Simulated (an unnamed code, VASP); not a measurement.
Two plane-wave programs on Hf2Nb

INCAR

```
ALGO = Fast
EDIFF = 1E-6
EDIFFG = -0.04
ENCUT = 600
GGA = PE
IBRION = 2
ISIF = 3
ISMEAR = 0
LASPH = True
LCHARG = False
LREAL = False
LWAVE = False
NELM = 80
NSW = 90
PREC = Accurate
SIGMA = 0.1
```

File KPOINTS:

```
k-points
0
Gamma
  4 4 4
```

POSCAR

```
Hf2Nb
1.0
    0.0000000000      3.8137804407      3.8137804407
    3.8137804407      0.0000000000      3.8137804407
    3.8137804407      3.8137804407      0.0000000000
Hf Nb
4 2
Direct
    0.6250000000      0.6250000000      0.6250000000
    0.1250000000      0.6250000000      0.6250000000
    0.6250000000      0.6250000000      0.1250000000
    0.6250000000      0.1250000000      0.6250000000
    0.0000000000      0.0000000000      0.0000000000
    0.2500000000      0.2500000000      0.2500000000
```

Input for the unnamed code:

```yaml
crystal:
  lattice:
    - [0.0, 3.8137804407, 3.8137804407]
    - [3.8137804407, 0.0, 3.8137804407]
    - [3.8137804407, 3.8137804407, 0.0]
  atoms:
    - { symbol: Hf, position: [0.625, 0.625, 0.625] }
    - { symbol: Hf, position: [0.125, 0.625, 0.625] }
    - { symbol: Hf, position: [0.625, 0.625, 0.125] }
    - { symbol: Hf, position: [0.625, 0.125, 0.625] }
    - { symbol: Nb, position: [0.0, 0.0, 0.0] }
    - { symbol: Nb, position: [0.25, 0.25, 0.25] }
basis:
  ecutwfc: 420
kpoints:
  mp_grid: { grid: [4, 4, 4] }
hamiltonian:
  xc: pbe
scf:
  occupations: { method: gaussian, width: 0.1 }
  lower_state_search: "off"
output:
  forces: true
  stress: true
  eigenvalues: true
relax:
  adjacent_minimum: "off"
  f_tol: 0.04
  max_steps: 70
  cell: { stress_tol: 0.4 }
```

Alike in both runs: task relaxation of cell and atoms; functional PBE; k mesh 4 × 4 × 4; occupations gaussian, width 0.1 eV; no spin polarisation.

|  | VASP | unnamed code |
| --- | --- | --- |
| version | VASP 6.6.1 | unnamed code |
| potentials or method | VASP PAW PBE potentials, release 64 (Hf_pv, Nb_sv) | scalar-relativistic, plane waves, PAW |
| plane-wave cutoff (eV) | 600 | 420 |
| valence electrons in the cell | 66 | 130 |

```tsv
	VASP	unnamed code	unnamed code less VASP
gap on the k mesh at the Fermi level, each at its own relaxed structure (eV)	none	none	-
relaxed volume (Å³/atom)	21.32	21.33	+0.006
relaxed length of the cell vector where the two differ most in proportion (Å)	5.656	5.656	+0.0005
```

A gap of «none» marks a metal or a gap that the smearing closes. VASP's potentials hold 66 valence electrons a cell and the unnamed code's 130, so a difference there can come from the potentials and not from the codes.

Spin-orbit coupling is off throughout. Noted on VASP's run: the volume moved by over 15 %.

Time and hardware:

|  | unnamed code | VASP |
| --- | --- | --- |
| wall time | 8.8 s | not given |
| run on | 1 thread | 1 core |
| processor | Intel Xeon 6975P-C (Granite Rapids) | Intel Xeon 6975P-C (Granite Rapids) |
| launch command | `dft run input.yaml --threads 1 --pin off --max-ram 2560MiB --backend cpu --events-out ev --progress --plain --runs-dir out` | `mpirun -np 1 vasp_std > vasp.out` |

Each run was timed once on a host shared with other jobs, which can slow it. The unnamed code's time covers its whole relaxation, of 3 steps. The unnamed code was a development build. These times show the scale of the cost.
